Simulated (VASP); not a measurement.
Wanted: the native input for a VASP 6.6.1 run.

```yaml
Task: single point
Functional: PBE
Potentials_or_basis: VASP PAW PBE potentials, release 64 (Ta_pv, N)
Cutoff: 520 eV
k_mesh: 12 × 12 × 1
Occupations: methfessel-paxton, width 0.1 eV
Spin: no spin polarisation
Dipole_correction: yes
Further_INCAR_settings: ALGO = Normal; EDIFF = 1e-06; NBANDS = 24; NELMDL = -8
```

The structure of TaN lies in POSCAR:

```
TaN
1.0
    3.1228099931      0.0000000000      0.0000000000
    0.0000000000      3.1228099931      0.0000000000
    0.0000000000      0.0000000000     16.2081601007
Ta N
2 2
Direct
    0.0000000000      0.0000000000      0.4398993044
    0.5000000000      0.5000000000      0.5601006958
    0.5000000000      0.5000000000      0.4243441835
    0.0000000000      1.0000000000      0.5756558162
```

The input as run:

INCAR

```
SYSTEM = TaN
PREC = Accurate
ENCUT = 520
EDIFF = 1E-6
ISMEAR = 1
SIGMA = 0.1
LREAL = .False.
LASPH = .True.
NELM = 120
ALGO = Normal
ISIF = 2
LWAVE = .False.
LCHARG = .False.
LDIPOL = .True.
IDIPOL = 3
DIPOL = 0.5 0.5 0.500
GGA = PE
NBANDS = 24
GGA_COMPAT = .False.
NELMDL = -8
```

KPOINTS

```
regular mesh
0
Gamma
  12 12 1
  0 0 0
```

Potentials or basis: VASP PAW PBE potentials, release 64 (Ta_pv, N).

The run is started by

```bash
$ cat potpaw_PBE.64/Ta_pv/POTCAR potpaw_PBE.64/N/POTCAR > POTCAR
$ mpirun -np 1 vasp_std > vasp.out
```

Results of the run:

The largest force is 0.034 eV/Å and the band gap on the k mesh is zero (bands 16 and 17 overlap by 1.47 eV).

Caveat: spin-orbit coupling is left out, which moves the levels of the heavy elements.

It took 4.4 min on 1 thread of Intel Xeon 8481C, on a shared host, peak memory 0.3 GiB.
